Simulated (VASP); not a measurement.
# ZnCd2Te2 in VASP: relaxation of the atoms with PBE

Aim: the relaxation of the atoms of ZnCd2Te2 with PBE.

Program: VASP 6.6.1. These are calculated values, not measurements. Logs are shortened: lines on timing, memory, paths and dates and some standing lists are left out, and cuts for length are marked.

**1. The cell of the first run**

The cell holds a slab with vacuum, 5 atoms: a = 4.679 Å, b = 4.679 Å, c = 20.081 Å, α = 90.00°, β = 90.00°, γ = 120.00°.

**2. Relaxation of the atoms, PBE**

File INCAR:

```
PREC     = Accurate       # precision mode
ENCUT    = 520            # plane-wave cutoff, eV
EDIFF    = 1E-6           # SCF threshold, eV
ISMEAR   = 0              # smearing method
SIGMA    = 0.05           # smearing width, eV
LREAL    = False          # projectors in reciprocal space
LASPH    = True           # aspherical terms in the spheres
NELM     = 100            # most SCF steps
ALGO     = Fast           # electronic algorithm
ISIF     = 2              # what is computed and relaxed
LWAVE    = False          # write WAVECAR
LCHARG   = False          # write CHGCAR
LDIPOL   = True         
IDIPOL   = 3            
DIPOL    = 0.5 0.5 0.368
GGA      = PE             # functional
IBRION   = 2              # ionic algorithm
NSW      = 36             # ionic steps
EDIFFG   = -0.025         # ionic threshold
```

File KPOINTS:

```
Automatic mesh
0
Gamma
  6 6 1
```

File POSCAR:

```
ZnCd2Te2
1.0
    4.6794578583      0.0000000000      0.0000000000
   -2.3397289292      4.0525293813      0.0000000000
    0.0000000000      0.0000000000     20.0807280860
Te Cd Zn
2 2 1
Selective dynamics
Direct
    0.0000000000      0.0000000000      0.1991959646  F F F
    0.3333333333      0.6666666667      0.4037116126  F F F
    0.3333333333      0.6666666667      0.2467634796  F F F
    0.6666666667      0.3333333333      0.4273116019  F F F
    0.8888888889      0.7777777778      0.5627708981  F F T
```

Potentials or basis: VASP PAW PBE potentials, release 64 (Te, Cd, Zn).

Command:

```bash
$ cat potpaw_PBE.64/Te/POTCAR potpaw_PBE.64/Cd/POTCAR potpaw_PBE.64/Zn/POTCAR > POTCAR
$ mpirun -np 1 vasp_std > vasp.out
```

OUTCAR:

```text
PREC = Accurate
   ENCUT = 520
   EDIFF = 1E-6
   ISMEAR = 0
   LREAL = False
   LASPH = True
   NELM = 100
   ISIF = 2
   GGA = PE
   IBRION = 2
   NSW = 36
   EDIFFG = -0.025

 ion  position               nearest neighbor table
   1  0.000  0.000  0.199-   3 2.87   3 2.87   3 2.87
   2  0.333  0.667  0.404-   4 2.74   4 2.74   4 2.74   3 3.15
   3  0.333  0.667  0.247-   1 2.87   1 2.87   1 2.87   2 3.15
   4  0.667  0.333  0.427-   2 2.74   2 2.74   2 2.74   5 3.26
   5  0.889  0.778  0.563-   4 3.26

  LATTYP: Found a hexagonal cell.
 ALAT       =     4.6794578583
 C/A-ratio  =     4.2912509727

  Lattice vectors:

 A1 = (   4.6794578583,   0.0000000000,   0.0000000000)
 A2 = (  -2.3397289292,   4.0525293813,   0.0000000000)
 A3 = (   0.0000000000,   0.0000000000,  20.0807280860)

Analysis of symmetry for initial positions (statically):
=====================================================================
 Subroutine PRICEL returns:
 Original cell was already a primitive cell.

 Routine SETGRP: Setting up the symmetry group for a
 hexagonal supercell.

 Subroutine GETGRP returns: Found  2 space group operations
 (whereof  2 operations were pure point group operations)
 out of a pool of 24 trial point group operations.

The static configuration has the point symmetry C_1h.

Analysis of symmetry for dynamics (positions and initial velocities):
=====================================================================
 Subroutine PRICEL returns:
 Original cell was already a primitive cell.

 Routine SETGRP: Setting up the symmetry group for a
 hexagonal supercell.

 Subroutine GETGRP returns: Found  2 space group operations
 (whereof  2 operations were pure point group operations)
 out of a pool of 24 trial point group operations.

The dynamic configuration has the point symmetry C_1h.

Analysis of constrained symmetry for selective dynamics:
=====================================================================
 Subroutine PRICEL returns:
 Original cell was already a primitive cell.

 Routine SETGRP: Setting up the symmetry group for a
 hexagonal supercell.

 Subroutine GETGRP returns: Found  2 space group operations
 (whereof  2 operations were pure point group operations)
 out of a pool of 24 trial point group operations.

The constrained configuration has the point symmetry C_1h.

 Subroutine INISYM returns: Found  2 space group operations
 (whereof  2 operations are pure point group operations),
 and found     1 'primitive' translations

----------------------------------------------------------------------------------------

                                     Primitive cell

  volume of cell :     380.8037

  direct lattice vectors                    reciprocal lattice vectors
     4.679457858  0.000000000  0.000000000     0.213699969  0.123379735  0.000000000
    -2.339728929  4.052529381  0.000000000     0.000000000  0.246759469  0.000000000
     0.000000000  0.000000000 20.080728086     0.000000000  0.000000000  0.049798991

  length of vectors
     4.679457858  4.679457858 20.080728086     0.246759469  0.246759469  0.049798991

  position of ions in fractional coordinates (direct lattice)
     0.000000000  0.000000000  0.199195965
     0.333333333  0.666666667  0.403711613
     0.333333333  0.666666667  0.246763480
     0.666666667  0.333333333  0.427311602
     0.888888889  0.777777778  0.562770898

  ion indices of the primitive-cell ions
   primitive index   ion index
                 1           1
                 2           2
                 3           3
                 4           4
                 5           5

----------------------------------------------------------------------------------------

 KPOINTS: Automatic mesh

Automatic generation of k-mesh.
 Grid dimensions read from file:
 generate k-points for:    6    6    1

 Generating k-lattice:

  Cartesian coordinates                     Fractional coordinates (reciprocal lattice)
     0.035616662  0.020563289  0.000000000     0.166666667  0.000000000  0.000000000
     0.000000000  0.041126578  0.000000000     0.000000000  0.166666667  0.000000000
     0.000000000  0.000000000  0.049798991     0.000000000  0.000000000  1.000000000

  Length of vectors
     0.041126578  0.041126578  0.049798991

  Shift w.r.t. Gamma in fractional coordinates (k-lattice)
     0.000000000  0.000000000  0.000000000

 Subroutine IBZKPT returns following result:
 ===========================================

 Found     13 irreducible k-points:

 Following reciprocal coordinates:
            Coordinates               Weight
  0.000000  0.000000  0.000000      1.000000
  0.166667  0.000000  0.000000      4.000000
  0.000000  0.166667  0.000000      2.000000
  0.333333  0.000000  0.000000      4.000000
  0.000000  0.333333  0.000000      2.000000
  0.500000  0.000000  0.000000      2.000000
  0.000000  0.500000  0.000000      1.000000
  0.166667  0.166667  0.000000      4.000000
 -0.333333  0.166667  0.000000      2.000000
  0.333333  0.166667  0.000000      4.000000
 -0.166667  0.500000  0.000000      4.000000
  0.500000  0.333333  0.000000      4.000000
  0.333333  0.333333  0.000000      2.000000
   k-points           NKPTS =     13   k-points in BZ     NKDIM =     13   number of bands    NBANDS=     28
   number of dos      NEDOS =    301   number of ions     NIONS =      5
   total plane-waves  NPLWV = 194400
   dimension x,y,z NGX =    36 NGY =   36 NGZ =  150
   dimension x,y,z NGXF=    72 NGYF=   72 NGZF=  300
   ions per type =               2   2   1
   NGX,Y,Z   is equivalent  to a cutoff of  12.79, 12.79, 12.42 a.u.
   NGXF,Y,Z  is equivalent  to a cutoff of  25.58, 25.58, 24.84 a.u.
 SYSTEM =  unknown system
   PREC   = accura    normal or accurate (medium, high low for compatibility)
   ISTART =      0    job   : 0-new  1-cont  2-samecut
   ICHARG =      2    charge: 1-file 2-atom 10-const
   ISPIN  =      1    spin polarized calculation?
   LNONCOLLINEAR =      F non collinear calculations
   LSORBIT =      F    spin-orbit coupling
   LASPH  =      T    aspherical Exc in radial PAW
   ENCUT  =  520.0 eV  38.22 Ry    6.18 a.u.   8.70  8.70 37.34*2*pi/ulx,y,z
   NELM   =    100;   NELMIN=  2; NELMDL= -5     # of ELM steps
   EDIFF  = 0.1E-05   stopping-criterion for ELM
   LREAL  =      F    real-space projection
   EDIFFG = -.3E-01   stopping-criterion for IOM
   NSW    =     36    number of steps for IOM
   IBRION =      2    ionic relax: 0-MD 1-quasi-New 2-CG
   NFREE  =      1    steps in history (QN), initial steepest desc. (CG)
   ISIF   =      2    stress and relaxation
   ISYM   =      2    0-nonsym 1-usesym 2-fastsym
   POTIM  = 0.5000    time-step for ionic-motion
   TEBEG  =    0.0;   TEEND  =   0.0 temperature during run
   PSTRESS=    0.0 pullay stress
   NELECT =      48.0000    total number of electrons
   NUPDOWN=      -1.0000    fix difference up-down
   EMIN   =  10.00;   EMAX   =-10.00  energy-range for DOS
   EFERMI =   0.00;   METHOD = LEGACY
   ISMEAR =     0;   SIGMA  =   0.05  broadening in eV -4-tet -1-fermi 0-gaus
   EFERMI_NEDOS =   21; number of points for ismear=-14 and -15
   IALGO  =     68    algorithm
   IMIX   =      4    mixing-type and parameters
     AMIX     =   0.40;   BMIX     =  1.00
     AMIX_MAG =   1.60;   BMIX_MAG =  1.00
  volume/ion in A,a.u.               =      76.16       513.96
  Fermi-wavevector in a.u.,A,eV,Ry     =   0.820833  1.551150  9.167156  0.673767
  Thomas-Fermi vector in A             =   1.931885
   LORBIT       =      0    0 simple, 1 ext, 2 COOP (PROOUT), +10 PAW based schemes
   GGA     = PE    functional components
   LHFCALC =     F    Hartree Fock is set to
   AEXX    =    0.0000 exact exchange contribution
   IVDW    =     0    specifies the selected vdW correction
   LEPSILON=     F    determine dielectric tensor
   LRPA    =     F    only Hartree local field effects (RPA)
 conjugate gradient relaxation of ions
 non-spin polarized calculation
 RMM-DIIS sequential band-by-band and
 Gauss-broadening in eV      SIGMA  =   0.05
  energy-cutoff  :      520.00
  volume of cell :      380.80
 maximum number of plane-waves:     10277
   NGX = 17   NGY = 17   NGZ = 75

 number of electron      47.9999997 magnetization

 dipolmoment           0.000000      0.000000     -0.228962 electrons x Angstroem

 Free energy of the ion-electron system (eV)
  ---------------------------------------------------
  ext. energy  EPLUGINS =         0.00000000
  ---------------------------------------------------
  free energy    TOTEN  =        -8.85313827 eV

  energy without entropy =       -8.85157108  energy(sigma->0) =       -8.85235468

 E-fermi :  -1.5319     XC(G=0):  -4.5019

 val. band max:       -1.5320119786   @ k =   0.0000   0.0000   0.0000
 cond. band min:      -1.5317593380   @ k =   0.0000   0.0000   0.0000
 fundamental gap:      0.0002526406
 Fermi energy:        -1.5318856586

 k-point     1 :       0.0000    0.0000    0.0000
  band No.  band energies     occupation
      1     -13.8188      2.00000
      2     -11.7132      2.00000
      3     -11.2987      2.00000
      4     -11.2962      2.00000
      5     -11.0053      2.00000
      6     -10.9957      2.00000
[... 20 lines left out ...]
     27       0.5560      0.00000
     28       2.9843      0.00000

 k-point     2 :       0.1667    0.0000    0.0000
  band No.  band energies     occupation
      1     -13.7447      2.00000
      2     -11.6572      2.00000
      3     -11.2656      2.00000
      4     -11.2591      2.00000
      5     -11.0140      2.00000
      6     -11.0022      2.00000
[... 333 lines left out ...]
 k-point    13 :       0.3333    0.3333    0.0000
  band No.  band energies     occupation
      1     -13.4895      2.00000
      2     -11.4747      2.00000
      3     -11.1473      2.00000
      4     -11.1038      2.00000
      5     -11.0437      2.00000
      6     -11.0166      2.00000
[... 20 lines left out ...]
     27       0.9190      0.00000
     28       1.6238      0.00000

------------------------ aborting loop because EDIFF is reached ----------------------------------------

 vacuum level on the upper side and lower side of the slab       (xc-potential included)        -1.144         1.055

  FORCE on cell =-STRESS in cart. coord.  units (eV):
  Direction    XX          YY          ZZ          XY          YZ          ZX
  --------------------------------------------------------------------------------------
  -------------------------------------------------------------------------------------
  Total        0.6770518      0.1236203     -0.3637506     -0.0000000     -0.1405987      0.0000000
  in kB        2.8485989      0.5201147     -1.5304288     -0.0000000     -0.5915490      0.0000000
  external PRESSURE =       0.6127616 kB  Pullay stress =       0.0000000 kB

 VOLUME and BASIS-vectors are now :
 -----------------------------------------------------------------------------
  energy-cutoff  :      520.00
  volume of cell :      380.80
      direct lattice vectors                 reciprocal lattice vectors
     4.679457858  0.000000000  0.000000000     0.213699969  0.123379735  0.000000000
    -2.339728929  4.052529381  0.000000000     0.000000000  0.246759469  0.000000000
     0.000000000  0.000000000 20.080728086     0.000000000  0.000000000  0.049798991

 POSITION                                       TOTAL-FORCE (eV/Angst)
 -----------------------------------------------------------------------------------
      0.00000      0.00000      4.00000        -0.000000      0.007076      0.428474
     -0.00000      2.70169      8.10682        -0.000000      0.000017     -0.236150
     -0.00000      2.70169      4.95519         0.000000     -0.001522     -0.401590
      2.33973      1.35084      8.58073        -0.000000      0.036390      0.196961
      2.33973      3.15197     11.30085         0.000000     -0.041962      0.012305
 -----------------------------------------------------------------------------------
    total drift:                                0.000001      0.000113      0.002305

  FREE ENERGIE OF THE ION-ELECTRON SYSTEM (eV)
  ---------------------------------------------------
  free  energy   TOTEN  =        -8.8531382670 eV

  energy  without entropy=       -8.8515710836  energy(sigma->0) =       -8.85235468

 reached required accuracy - stopping structural energy minimisation

 vacuum level on the upper side and lower side of the slab         1.879         4.142
```

Run time: 3.6 min. Hardware: 1 thread of Oxide Virtual Turin-like, shared host; peak memory 0.52 GiB.

What came out:

* Free energy: -8.8531 eV
* Band gap on the k mesh: zero (filled and empty bands touch)

Final structure:
```xyz
5
Lattice="4.6795 0.0000 0.0000 -2.3397 4.0525 0.0000 0.0000 0.0000 20.0807" Properties=species:S:1:pos:R:3 pbc="T T T"
Te    0.0000    0.0000    4.0000
Te    0.0000    2.7017    8.1068
Cd    0.0000    2.7017    4.9552
Cd    2.3397    1.3508    8.5807
Zn    2.3397    3.1520   11.3008
```

Levels at points of the mesh, in eV from the Fermi level:
```tsv
k point	band 21	band 22	band 23	band 24	band 25	band 26	band 27	band 28
(0.00, 0.00, 0.00)	-1.85	-1.24	-0.29	0.00	0.00	1.46	2.09	4.52
(0.50, 0.00, 0.00)	-2.40	-2.35	-0.88	-0.74	0.52	1.41	1.74	2.54
(0.00, 0.50, 0.00)	-2.92	-1.80	-0.88	-0.75	0.20	1.08	2.37	2.80
```

Caveat: the relaxation stopped at its first step, so nothing moved; spin-orbit coupling is left out, which moves the levels of the heavy elements.
